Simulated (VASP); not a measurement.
## Au: single point with LDA

The system is Au.

```
Au
1.0
    -3.31454    3.31454    3.31454
     3.31454   -3.31454    3.31454
     3.31454    3.31454   -3.31454
Au
7
Direct
  0.00000 0.00000 0.25000
  0.00000 0.50000 0.00000
  0.00000 0.50000 0.50000
  0.50000 0.00000 0.00000
  0.50000 0.00000 0.50000
  0.50000 0.50000 0.00000
  0.50000 0.50000 0.50000
```

```yaml
Program: VASP 6.6.1
Task: single point
Functional: LDA
Potentials_or_basis: VASP PAW LDA potentials, release 64 (Au)
Cutoff: 400 eV
k_mesh: 2 × 2 × 2
Occupations: fermi-dirac, width 0.1 eV
Spin: no spin polarisation
Dipole_correction: no
Further_INCAR_settings: ALGO = Normal; EDIFF = 1e-06; NBANDS = 48
```

* Pressure: -10.4 GPa
* Largest force: 0.336 eV/Å
* Band gap on the k mesh: zero (an odd number of electrons rules out a gap without spin polarisation)

Forces in eV/Å, atoms in the order of the input:
```
Au   0.000  0.000  0.000
Au  -0.336  0.008 -0.008
Au   0.336 -0.008  0.008
Au   0.008 -0.336 -0.008
Au  -0.008  0.336  0.008
Au  -0.008 -0.008 -0.336
Au   0.008  0.008  0.336
```

Stress tensor (GPa, compression positive):
```
-10.43  -1.07   1.07
 -1.07 -10.43   1.07
  1.07   1.07 -10.43
```

Levels at points of the mesh, in eV from the Fermi level:
```tsv
k point	band 36	band 37	band 38	band 39	band 40	band 41
(0.00, 0.00, 0.00)	-1.63	-0.50	0.22	0.45	0.45	0.52
(0.50, 0.00, 0.00)	-1.90	-1.68	-0.07	-0.04	0.54	0.99
(0.00, 0.00, 0.50)	-2.22	-1.92	-0.32	0.11	0.17	0.67
(0.50, 0.50, 0.50)	-2.31	-2.31	-1.59	-1.44	-1.44	-0.66
```

Run time: 26 s on 1 thread of Intel Xeon 8481C, with other jobs on the host, peak memory 0.19 GiB.

Caveat: the k points lie up to 0.67 Å⁻¹ apart, too coarse for converged energies and pressures of a metal; spin-orbit coupling is left out, which moves the levels of the heavy elements.
